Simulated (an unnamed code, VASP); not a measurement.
## YTlO2: VASP beside the unnamed code

```
CELL_PARAMETERS angstrom
1.75623 1.01396 6.17554
-1.75623 1.01396 6.17554
0.00000 -2.02792 6.17554
ATOMIC_POSITIONS crystal
Y 0.50000 0.50000 0.50000
Tl 0.00000 0.00000 0.00000
O 0.77568 0.77568 0.77568
O 0.22432 0.22432 0.22432
```

Change from the starting cell: strain -0.0500 x Voigt [0, 0, 1, 0, 0, 0], atoms carried along.

Alike in both runs: task single point; functional LDA; k mesh 9 × 9 × 9; occupations gaussian, width 0.05 eV; no spin polarisation.

```csv
,VASP,unnamed code
version,VASP 6.6.1,unnamed code
potentials or method,"VASP PAW LDA potentials, release 64 (Y_sv, Tl_d, O)","scalar-relativistic, plane waves, PAW"
plane-wave cutoff (eV),520,420
valence electrons in the cell,36,36
```

The unnamed code gave:

- gap on the k mesh at the Fermi level (eV): 1.75
- least direct gap on the mesh (eV): 2.03
- pressure (GPa): -4.2
- traceless stress, the component that is largest in VASP (GPa): 3.62
- rms of the force components (eV/Å): 0.033

Q: Which values does VASP return?

A: gap on the k mesh at the Fermi level (eV): 1.74; least direct gap on the mesh (eV): 2.01; pressure (GPa): -4.0; traceless stress, the component that is largest in VASP (GPa): 3.59; rms of the force components (eV/Å): 0.028.

LDA's correlation is that of Perdew and Zunger in VASP and of Perdew and Wang (1992) in the unnamed code. Atom by atom the forces differ by 0.005 eV/Å (rms over components).

Neither program's run includes spin-orbit coupling.
